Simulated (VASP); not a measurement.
# Sn (I4_1/amd) in VASP: single point with PBE

Aim: the single point of Sn with PBE.

Everything below comes from runs of VASP 6.6.1. Logs are shortened: lines on timing, memory, paths and dates and some standing lists are left out, and cuts for length are marked.

### 1 The cell of the first run

Symmetry: I4_1/amd, No. 141, tetragonal system. Conventional cell: a = 5.880 Å, b = 5.880 Å, c = 3.199 Å, α = 90.00°, β = 90.00°, γ = 90.00°. Sn (site symmetry -4m2) has 10 Sn at 3.05 to 3.79 Å within 4.0 Å.

### 2 Single point, PBE

File INCAR:

```
SYSTEM = Sn
PREC = Accurate
ENCUT = 500
EDIFF = 1E-6
ISMEAR = 0
SIGMA = 0.1
LREAL = .False.
LASPH = .True.
NELM = 120
ALGO = Normal
ISIF = 2
LWAVE = .False.
LCHARG = .False.
GGA = PE
NBANDS = 21
GGA_COMPAT = .False.
```

File KPOINTS:

```
Automatic mesh
0
Gamma
  14 14 14
  0 0 0
```

File POSCAR:

```
Sn
1.0
   -2.9401404553      2.9401404553      1.5993019889
    2.9401404553     -2.9401404553      1.5993019889
    2.9401404553      2.9401404553     -1.5993019889
Sn
2
Direct
    0.7500000000      0.2500000000      0.5000000000
    0.0000000000      0.0000000000      0.0000000000
```

Potentials or basis: VASP PAW PBE potentials, release 64 (Sn_d).

Launch:

```bash
$ cat potpaw_PBE.64/Sn_d/POTCAR > POTCAR
$ mpirun -np 1 vasp_std > vasp.out
```

OUTCAR:

```text
SYSTEM = Sn
   PREC = Accurate
   ENCUT = 500
   EDIFF = 1E-6
   ISMEAR = 0
   LREAL = .False.
   LASPH = .True.
   NELM = 120
   ISIF = 2
   GGA = PE

 ion  position               nearest neighbor table
   1  0.750  0.250  0.500-   2 3.05   2 3.05   2 3.05   2 3.05
   2  0.000  0.000  0.000-   1 3.05   1 3.05   1 3.05   1 3.05

  LATTYP: Found a body centered tetragonal cell.
 ALAT       =     5.8802809106
 C/A-ratio  =     0.5439542815

  Lattice vectors:

 A1 = (  -2.9401404553,   2.9401404553,   1.5993019889)
 A2 = (   2.9401404553,  -2.9401404553,   1.5993019889)
 A3 = (   2.9401404553,   2.9401404553,  -1.5993019889)

Analysis of symmetry for initial positions (statically):
=====================================================================
 Subroutine PRICEL returns:
 Original cell was already a primitive cell.

 Routine SETGRP: Setting up the symmetry group for a
 body centered tetragonal supercell.

 Subroutine GETGRP returns: Found 16 space group operations
 (whereof  8 operations were pure point group operations)
 out of a pool of 16 trial point group operations.

The static configuration has the point symmetry D_2d.
 The point group associated with its full space group is D_4h.

Analysis of symmetry for dynamics (positions and initial velocities):
=====================================================================
 Subroutine PRICEL returns:
 Original cell was already a primitive cell.

 Routine SETGRP: Setting up the symmetry group for a
 body centered tetragonal supercell.

 Subroutine GETGRP returns: Found 16 space group operations
 (whereof  8 operations were pure point group operations)
 out of a pool of 16 trial point group operations.

The dynamic configuration has the point symmetry D_2d.
 The point group associated with its full space group is D_4h.

 Subroutine INISYM returns: Found 16 space group operations
 (whereof  8 operations are pure point group operations),
 and found     1 'primitive' translations

----------------------------------------------------------------------------------------

                                     Primitive cell

  volume of cell :      55.3002

  direct lattice vectors                    reciprocal lattice vectors
    -2.940140455  2.940140455  1.599301989     0.000000000  0.170059903  0.312636390
     2.940140455 -2.940140455  1.599301989     0.170059903  0.000000000  0.312636390
     2.940140455  2.940140455 -1.599301989     0.170059903  0.170059903  0.000000000

  length of vectors
     4.454954393  4.454954393  4.454954393     0.355895888  0.355895888  0.240501021

  position of ions in fractional coordinates (direct lattice)
     0.750000000  0.250000000  0.500000000
     0.000000000  0.000000000  0.000000000

  ion indices of the primitive-cell ions
   primitive index   ion index
                 1           1
                 2           2

----------------------------------------------------------------------------------------

 KPOINTS: Automatic mesh

Automatic generation of k-mesh.
 Grid dimensions read from file:
 generate k-points for:   14   14   14

 Generating k-lattice:

  Cartesian coordinates                     Fractional coordinates (reciprocal lattice)
     0.000000000  0.012147136  0.022331171     0.071428571 -0.000000000  0.000000000
     0.012147136  0.000000000  0.022331171    -0.000000000  0.071428571  0.000000000
     0.012147136  0.012147136  0.000000000     0.000000000  0.000000000  0.071428571

  Length of vectors
     0.025421135  0.025421135  0.017178644

  Shift w.r.t. Gamma in fractional coordinates (k-lattice)
     0.000000000  0.000000000  0.000000000

 Subroutine IBZKPT returns following result:
 ===========================================

 Found    244 irreducible k-points:

 Following reciprocal coordinates:
            Coordinates               Weight
  0.000000  0.000000  0.000000      1.000000
  0.071429 -0.000000  0.000000      8.000000
  0.142857 -0.000000  0.000000      8.000000
  0.214286 -0.000000  0.000000      8.000000
  0.285714 -0.000000  0.000000      8.000000
  0.357143 -0.000000  0.000000      8.000000
[... 16 lines left out ...]
  0.214286  0.142857  0.000000     16.000000
  0.285714  0.142857  0.000000     16.000000
 [... further k-points ...]
   k-points           NKPTS =    244   k-points in BZ     NKDIM =    244   number of bands    NBANDS=     21
   number of dos      NEDOS =    301   number of ions     NIONS =      2
   total plane-waves  NPLWV =  32768
   dimension x,y,z NGX =    32 NGY =   32 NGZ =   32
   dimension x,y,z NGXF=    64 NGYF=   64 NGZF=   64
   ions per type =               2
   NGX,Y,Z   is equivalent  to a cutoff of  11.94, 11.94, 11.94 a.u.
   NGXF,Y,Z  is equivalent  to a cutoff of  23.88, 23.88, 23.88 a.u.
 SYSTEM =  Sn
   PREC   = accura    normal or accurate (medium, high low for compatibility)
   ISTART =      0    job   : 0-new  1-cont  2-samecut
   ICHARG =      2    charge: 1-file 2-atom 10-const
   ISPIN  =      1    spin polarized calculation?
   LNONCOLLINEAR =      F non collinear calculations
   LSORBIT =      F    spin-orbit coupling
   LASPH  =      T    aspherical Exc in radial PAW
   ENCUT  =  500.0 eV  36.75 Ry    6.06 a.u.   8.12  8.12  8.12*2*pi/ulx,y,z
   NELM   =    120;   NELMIN=  2; NELMDL= -5     # of ELM steps
   EDIFF  = 0.1E-05   stopping-criterion for ELM
   LREAL  =      F    real-space projection
   EDIFFG = 0.1E-04   stopping-criterion for IOM
   NSW    =      0    number of steps for IOM
   IBRION =     -1    ionic relax: 0-MD 1-quasi-New 2-CG
   NFREE  =      0    steps in history (QN), initial steepest desc. (CG)
   ISIF   =      2    stress and relaxation
   ISYM   =      2    0-nonsym 1-usesym 2-fastsym
   POTIM  = 0.5000    time-step for ionic-motion
   TEBEG  =    0.0;   TEEND  =   0.0 temperature during run
   PSTRESS=    0.0 pullay stress
   NELECT =      28.0000    total number of electrons
   NUPDOWN=      -1.0000    fix difference up-down
   EMIN   =  10.00;   EMAX   =-10.00  energy-range for DOS
   EFERMI =   0.00;   METHOD = LEGACY
   ISMEAR =     0;   SIGMA  =   0.10  broadening in eV -4-tet -1-fermi 0-gaus
   EFERMI_NEDOS =   21; number of points for ismear=-14 and -15
   IALGO  =     38    algorithm
   IMIX   =      4    mixing-type and parameters
     AMIX     =   0.40;   BMIX     =  1.00
     AMIX_MAG =   1.60;   BMIX_MAG =  1.00
  volume/ion in A,a.u.               =      27.65       186.59
  Fermi-wavevector in a.u.,A,eV,Ry     =   1.304824  2.465760 23.164816  1.702566
  Thomas-Fermi vector in A             =   2.435734
   LORBIT       =      0    0 simple, 1 ext, 2 COOP (PROOUT), +10 PAW based schemes
   GGA     = PE    functional components
   LHFCALC =     F    Hartree Fock is set to
   AEXX    =    0.0000 exact exchange contribution
   IVDW    =     0    specifies the selected vdW correction
   LEPSILON=     F    determine dielectric tensor
   LRPA    =     F    only Hartree local field effects (RPA)
 non-spin polarized calculation
 Gauss-broadening in eV      SIGMA  =   0.10
  energy-cutoff  :      500.00
  volume of cell :       55.30
 maximum number of plane-waves:      1418
   NGX = 17   NGY = 17   NGZ = 17

 number of electron      27.9999977 magnetization

 Free energy of the ion-electron system (eV)
  ---------------------------------------------------
  ext. energy  EPLUGINS =         0.00000000
  ---------------------------------------------------
  free energy    TOTEN  =        -7.60283933 eV

  energy without entropy =       -7.59640952  energy(sigma->0) =       -7.59962442

 E-fermi :   7.7387     XC(G=0): -10.2175

 val. band max:        7.7290062233   @ k =  -0.2857   0.2857   0.2143
 cond. band min:       7.7435471385   @ k =   0.1429   0.0714   0.0714
 fundamental gap:      0.0145409152
 Fermi energy:         7.7387146347

 k-point     1 :       0.0000    0.0000    0.0000
  band No.  band energies     occupation
      1     -13.8865      2.00000
      2     -13.8076      2.00000
      3     -13.7662      2.00000
      4     -13.7551      2.00000
      5     -13.6139      2.00000
      6     -13.6139      2.00000
[... 13 lines left out ...]
     20      17.4940      0.00000
     21      18.1662      0.00000

 k-point     2 :       0.0714   -0.0000    0.0000
  band No.  band energies     occupation
      1     -13.8835      2.00000
      2     -13.7977      2.00000
      3     -13.7628      2.00000
      4     -13.7436      2.00000
      5     -13.6210      2.00000
      6     -13.6201      2.00000
[... 13 lines left out ...]
     20      17.2680      0.00000
     21      17.4246      0.00000

 k-point     3 :       0.1429   -0.0000    0.0000
  band No.  band energies     occupation
      1     -13.8744      2.00000
      2     -13.7712      2.00000
      3     -13.7530      2.00000
      4     -13.7147      2.00000
      5     -13.6371      2.00000
      6     -13.6286      2.00000
[... 13 lines left out ...]
     20      16.1426      0.00000
     21      16.3267      0.00000

 k-point     4 :       0.2143   -0.0000    0.0000
  band No.  band energies     occupation
      1     -13.8603      2.00000
      2     -13.7390      2.00000
      3     -13.7384      2.00000
      4     -13.6894      2.00000
      5     -13.6569      2.00000
      6     -13.6249      2.00000
[... 13 lines left out ...]
     20      15.2468      0.00000
     21      16.1280      0.00000

 k-point     5 :       0.2857   -0.0000    0.0000
  band No.  band energies     occupation
      1     -13.8446      2.00000
      2     -13.7254      2.00000
      3     -13.7164      2.00000
      4     -13.6915      2.00000
      5     -13.6740      2.00000
      6     -13.6353      2.00000
[... 13 lines left out ...]
     20      14.6161      0.00000
     21      16.6010      0.00000
[... 382 lines left out ...]
     20      17.7854      0.00000
     21      18.1229      0.00000

 k-point    22 :       0.1429    0.1429    0.0000
  band No.  band energies     occupation
      1     -13.8546      2.00000
      2     -13.7313      2.00000
      3     -13.7155      2.00000
      4     -13.6733      2.00000
      5     -13.6584      2.00000
      6     -13.6483      2.00000
[... 13 lines left out ...]
     20      15.0514      0.00000
     21      15.3560      0.00000

 k-point    23 :       0.2143    0.1429    0.0000
  band No.  band energies     occupation
      1     -13.8428      2.00000
      2     -13.7235      2.00000
      3     -13.7164      2.00000
      4     -13.6784      2.00000
      5     -13.6720      2.00000
      6     -13.6586      2.00000
[... 13 lines left out ...]
     20      14.8285      0.00000
     21      15.7990      0.00000

 k-point    24 :       0.2857    0.1429    0.0000
  band No.  band energies     occupation
      1     -13.8328      2.00000
      2     -13.7341      2.00000
      3     -13.7064      2.00000
      4     -13.6990      2.00000
      5     -13.6686      2.00000
      6     -13.6634      2.00000
[... 13 lines left out ...]
     20      15.2856      0.00000
     21      16.6244      0.00000

 [... further k-points ...]

------------------------ aborting loop because EDIFF is reached ----------------------------------------

  FORCE on cell =-STRESS in cart. coord.  units (eV):
  Direction    XX          YY          ZZ          XY          YZ          ZX
  --------------------------------------------------------------------------------------
  -------------------------------------------------------------------------------------
  Total        0.4419715      0.4419715      0.4893660      0.0000000      0.0000000      0.0000000
  in kB       12.8049593     12.8049593     14.1780905      0.0000000      0.0000000      0.0000000
  external PRESSURE =      13.2626697 kB  Pullay stress =       0.0000000 kB

 VOLUME and BASIS-vectors are now :
 -----------------------------------------------------------------------------
  energy-cutoff  :      500.00
  volume of cell :       55.30
      direct lattice vectors                 reciprocal lattice vectors
    -2.940140455  2.940140455  1.599301989     0.000000000  0.170059903  0.312636390
     2.940140455 -2.940140455  1.599301989     0.170059903  0.000000000  0.312636390
     2.940140455  2.940140455 -1.599301989     0.170059903  0.170059903  0.000000000

 POSITION                                       TOTAL-FORCE (eV/Angst)
 -----------------------------------------------------------------------------------
      0.00000      2.94014      0.79965         0.000000      0.000000     -0.000000
      0.00000      0.00000      0.00000        -0.000000     -0.000000      0.000000
 -----------------------------------------------------------------------------------
    total drift:                                0.000000     -0.000000      0.000000

  FREE ENERGIE OF THE ION-ELECTRON SYSTEM (eV)
  ---------------------------------------------------
  free  energy   TOTEN  =        -7.6028393258 eV

  energy  without entropy=       -7.5964095201  energy(sigma->0) =       -7.59962442
```

It took 2.3 min on 1 thread of Intel Xeon Platinum 8259CL at 2.50GHz (Skylake/Cascade Lake), shared host; peak memory 0.33 GiB.

Results:

* Free energy: -7.6028 eV
* Pressure: 1.3 GPa
* Band gap on the k mesh: zero (bands 14 and 15 overlap by 3.90 eV)

Stress tensor (GPa, compression positive):
```
1.28 0.00 0.00
0.00 1.28 0.00
0.00 0.00 1.42
```

Caveat: spin-orbit coupling is left out, which moves the levels of the heavy elements.
